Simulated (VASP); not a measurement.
# SnTe (Fm-3m) in VASP: a series of runs, part 2 of 2

VASP 6.6.1. The steps go on from the part before.

**4. Single point, r2SCAN+D3(BJ) (31.28 Å³/atom)**

This run uses another cell than the first one, of 31.28 Å³/atom.

Contents of POSCAR:

```
SnTe
1.0
    0.0000000000      3.1506729179      3.1506729179
    3.1506729179      0.0000000000      3.1506729179
    3.1506729179      3.1506729179      0.0000000000
Sn Te
1 1
Direct
    0.5000000000      0.5000000000      0.5000000000
    0.0000000000      0.0000000000      0.0000000000
```

Contents of INCAR.step1:

```
SYSTEM = SnTe
PREC = Accurate
ENCUT = 550
ISMEAR = 0
SIGMA = 0.05
LREAL = .FALSE.
LASPH = .TRUE.
NELM = 120
NBANDS = 17
GGA = PE
ALGO = Normal
EDIFF = 1E-5
LWAVE = .TRUE.
LCHARG = .FALSE.
GGA_COMPAT = .FALSE.
```

Contents of INCAR.step2:

```
SYSTEM = SnTe
PREC = Accurate
ENCUT = 550
EDIFF = 1E-6
ISMEAR = 0
SIGMA = 0.05
LREAL = .FALSE.
LASPH = .TRUE.
NELM = 120
ALGO = Normal
ISIF = 2
LWAVE = .FALSE.
LCHARG = .FALSE.
METAGGA = R2SCAN
LMIXTAU = .TRUE.
IVDW = 12
VDW_S6 = 1.0
VDW_S8 = 0.78981345
VDW_A1 = 0.49484001
VDW_A2 = 5.73083694
NBANDS = 17
ISTART = 1
GGA_COMPAT = .FALSE.
```

Contents of KPOINTS:

```
Automatic mesh
0
G
  6 6 6
  0 0 0
```

Potentials or basis: VASP PAW PBE potentials, release 64 (Sn_d, Te).

Run with:

```console
> cat potpaw_PBE.64/Sn_d/POTCAR potpaw_PBE.64/Te/POTCAR > POTCAR
> cp INCAR.step1 INCAR
> mpirun -np 1 vasp_std > vasp.out
> cp INCAR.step2 INCAR
> mpirun -np 1 vasp_std > vasp.out
```

OUTCAR:

```text
SYSTEM = SnTe
   PREC = Accurate
   ENCUT = 550
   EDIFF = 1E-6
   ISMEAR = 0
   LREAL = .FALSE.
   LASPH = .TRUE.
   NELM = 120
   ISIF = 2
   METAGGA = R2SCAN
   IVDW = 12
   ISTART = 1
 IVDW          = 12

 ion  position               nearest neighbor table
   1  0.500  0.500  0.500-   2 3.15   2 3.15   2 3.15   2 3.15   2 3.15   2 3.15
   2  0.000  0.000  0.000-   1 3.15   1 3.15   1 3.15   1 3.15   1 3.15   1 3.15

  LATTYP: Found a face centered cubic cell.
 ALAT       =     6.3013458358

  Lattice vectors:

 A1 = (   0.0000000000,   3.1506729179,   3.1506729179)
 A2 = (   3.1506729179,   0.0000000000,   3.1506729179)
 A3 = (   3.1506729179,   3.1506729179,   0.0000000000)

Analysis of symmetry for initial positions (statically):
=====================================================================
 Subroutine PRICEL returns:
 Original cell was already a primitive cell.

 Routine SETGRP: Setting up the symmetry group for a
 face centered cubic supercell.

 Subroutine GETGRP returns: Found 48 space group operations
 (whereof 48 operations were pure point group operations)
 out of a pool of 48 trial point group operations.

The static configuration has the point symmetry O_h .

[... 152 lines left out ...]
 E-fermi :   7.1238     XC(G=0): -10.0705

 val. band max:        7.1095094469   @ k =   0.5000   0.0000   0.0000
 cond. band min:       7.1381719694   @ k =   0.5000   0.0000   0.0000
 fundamental gap:      0.0286625226
 Fermi energy:         7.1238406407

 k-point     1 :       0.0000    0.0000    0.0000
  band No.  band energies     occupation
      1     -15.7479      2.00000
      2     -15.7479      2.00000
      3     -15.7368      2.00000
      4     -15.7368      2.00000
      5     -15.7368      2.00000
      6      -6.4809      2.00000
[... 297 lines left out ...]
      4     -15.7294      2.00000
      5     -15.7254      2.00000
      6      -4.7169      2.00000
[... 9 lines left out ...]
     16      17.4968      0.00000
     17      18.6099      0.00000

------------------------ aborting loop because EDIFF is reached ----------------------------------------

 Edisp (eV)   -0.37519

 E8    (eV) :    -0.1395

  FORCE on cell =-STRESS in cart. coord.  units (eV):
  Direction    XX          YY          ZZ          XY          YZ          ZX
  --------------------------------------------------------------------------------------
  -------------------------------------------------------------------------------------
  Total       0.28798     0.28798     0.28798     0.00000    -0.00000     0.00000
  in kB       7.37632     7.37632     7.37632     0.00000    -0.00000     0.00000
  external pressure =        7.38 kB  Pullay stress =        0.00 kB

 VOLUME and BASIS-vectors are now :
 -----------------------------------------------------------------------------
  energy-cutoff  :      550.00
  volume of cell :       62.55
      direct lattice vectors                 reciprocal lattice vectors
     0.000000000  3.150672918  3.150672918    -0.158696257  0.158696257  0.158696257
     3.150672918  0.000000000  3.150672918     0.158696257 -0.158696257  0.158696257
     3.150672918  3.150672918  0.000000000     0.158696257  0.158696257 -0.158696257

 POSITION                                       TOTAL-FORCE (eV/Angst)
 -----------------------------------------------------------------------------------
      3.15067      3.15067      3.15067         0.000000     -0.000000     -0.000000
      0.00000      0.00000      0.00000         0.000000      0.000000      0.000000
 -----------------------------------------------------------------------------------
    total drift:                                0.000000      0.000000      0.000000

  FREE ENERGIE OF THE ION-ELECTRON SYSTEM (eV)
  ---------------------------------------------------
  free  energy   TOTEN  =       -51.0469283092 eV

  energy  without entropy=      -51.0459659074  energy(sigma->0) =      -51.04644711
```

OSZICAR.step1:

```text
N       E                     dE             d eps       ncg     rms          rms(c)
DAV:   1     0.128093342686E+03    0.12809E+03   -0.98687E+03   568   0.141E+03
DAV:   2     0.467030306473E+01   -0.12342E+03   -0.11990E+03   593   0.356E+02
DAV:   3    -0.726012679519E+01   -0.11930E+02   -0.11815E+02   675   0.906E+01
DAV:   4    -0.758191551612E+01   -0.32179E+00   -0.32131E+00   666   0.156E+01
DAV:   5    -0.759301282750E+01   -0.11097E-01   -0.11096E-01   777   0.290E+00    0.509E+00
DAV:   6    -0.754106241192E+01    0.51950E-01   -0.11723E-01   723   0.231E+00    0.323E+00
DAV:   7    -0.754223575449E+01   -0.11733E-02   -0.53089E-02   674   0.116E+00    0.767E-01
DAV:   8    -0.754211039823E+01    0.12536E-03   -0.76626E-03   688   0.705E-01    0.193E-01
DAV:   9    -0.754225951165E+01   -0.14911E-03   -0.60082E-04   722   0.239E-01    0.432E-02
DAV:  10    -0.754224099390E+01    0.18518E-04   -0.10373E-04   727   0.929E-02    0.180E-02
DAV:  11    -0.754224431586E+01   -0.33220E-05   -0.38032E-05   680   0.533E-02
   1 F= -.75422443E+01 E0= -.75420410E+01  d E =-.406660E-03
```

Wall time 57 s (1 thread of Intel Xeon 8481C, shared host); peak memory 0.23 GiB.

Results:

```yaml
Free_energy: -51.0469 eV
Pressure: 0.7 GPa
Band_gap_on_the_k_mesh: 0.03 eV
Dispersion_energy_per_atom: -0.188 eV
```

Caveat: three body term missing; semilocal functionals underestimate gaps, and a narrow one can read as zero; the PAW data sets were made with another functional, which shifts forces and pressure a little; spin-orbit coupling is left out, which moves the levels of the heavy elements. A k mesh can miss the band edges.

**5. Overview**

```tsv
level	potentials or basis	cell	cutoff (eV)	gap on the mesh (eV)	pressure (GPa)
LDA	VASP PAW LDA potentials, release 64 (Sn_d, Te)	a = 4.446 Å, angles 60.0°, 2 atoms	500	0.14	-1.2
r2SCAN+D3(BJ)	VASP PAW PBE potentials, release 64 (Sn_d, Te)	a = 4.425 Å, angles 60.0°, 2 atoms	550	0.04	1.7
r2SCAN+D3(BJ)	VASP PAW PBE potentials, release 64 (Sn_d, Te)	a = 4.456 Å, angles 60.0°, 2 atoms	550	0.03	0.7
```

Alike in all rows: task single point; no spin polarisation; k mesh 6 × 6 × 6; smearing gaussian 0.05 eV.

Caveats: semilocal functionals underestimate gaps, and a narrow one can read as zero; spin-orbit coupling is left out, which moves the levels of the heavy elements; three body term missing (at least some runs); the PAW data sets were made with another functional, which shifts forces and pressure a little (at least some runs).

Total energies depend on the potentials used, so only differences within one code and one set of settings carry meaning.
